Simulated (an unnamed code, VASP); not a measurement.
**P in VASP and in the unnamed code**

INCAR

```
SYSTEM = P
PREC = Accurate
ENCUT = 520
EDIFF = 1E-6
ISMEAR = -1
SIGMA = 0.1
LREAL = .FALSE.
LASPH = .TRUE.
NELM = 100
ALGO = Normal
ISIF = 2
LWAVE = .FALSE.
LCHARG = .FALSE.
NBANDS = 8
```

The input KPOINTS:

```
regular mesh
0
G
  16 16 16
  0 0 0
```

The input POSCAR:

```
P
1.0
    0.0000000000      1.8808632084      1.8808632084
    1.8808632084      0.0000000000      1.8808632084
    1.8808632084      1.8808632084      0.0000000000
P
1
Direct
    0.0000000000      0.0000000000      0.0000000000
```

Input for the unnamed code:

```yaml
crystal:
  lattice:
    - [0.0, 1.8808632084, 1.8808632084]
    - [1.8808632084, 0.0, 1.8808632084]
    - [1.8808632084, 1.8808632084, 0.0]
  atoms:
    - { symbol: P, position: [0.0, 0.0, 0.0] }
hamiltonian:
  xc: lda
  pseudopotentials:
    kind: paw
    paw:
      P: "pseudopotentials/P.paw"
basis:
  ecutwfc: 420
  fft_grid_basis: typed
kpoints:
  mp_grid: { grid: [16, 16, 16], shift: [0, 0, 0] }
magnetization:
  spin_polarized: false
scf:
  occupations: { method: fermi_dirac, width: 0.1 }
  lower_state_search: "off"
output:
  stress: true
  write_density: true
  write_potential: true
  elf: true
  volumetric_format: npy
```

Alike in both runs: task single point; functional LDA; k mesh 16 × 16 × 16; occupations fermi-dirac, width 0.1 eV; no spin polarisation.

|  | VASP | unnamed code |
| --- | --- | --- |
| version | VASP 6.6.1 | unnamed code |
| potentials or method | VASP PAW LDA potentials, release 64 (P) | plane waves (420 eV) with PAW, scalar-relativistic |
| plane-wave cutoff (eV) | 520 | 420 |
| valence electrons in the cell | 5 | 5 |

VASP gave:

| Item | Value |
| --- | --- |
| pressure (GPa) | 5.3 |

**Question.** What did the unnamed code give for the same quantities?

**Answer.** Pressure (GPa): 5.4.

The unnamed code warns that its potentials were made for another functional, while VASP's fit it. LDA's correlation is that of Perdew and Zunger in VASP and of Perdew and Wang (1992) in the unnamed code.
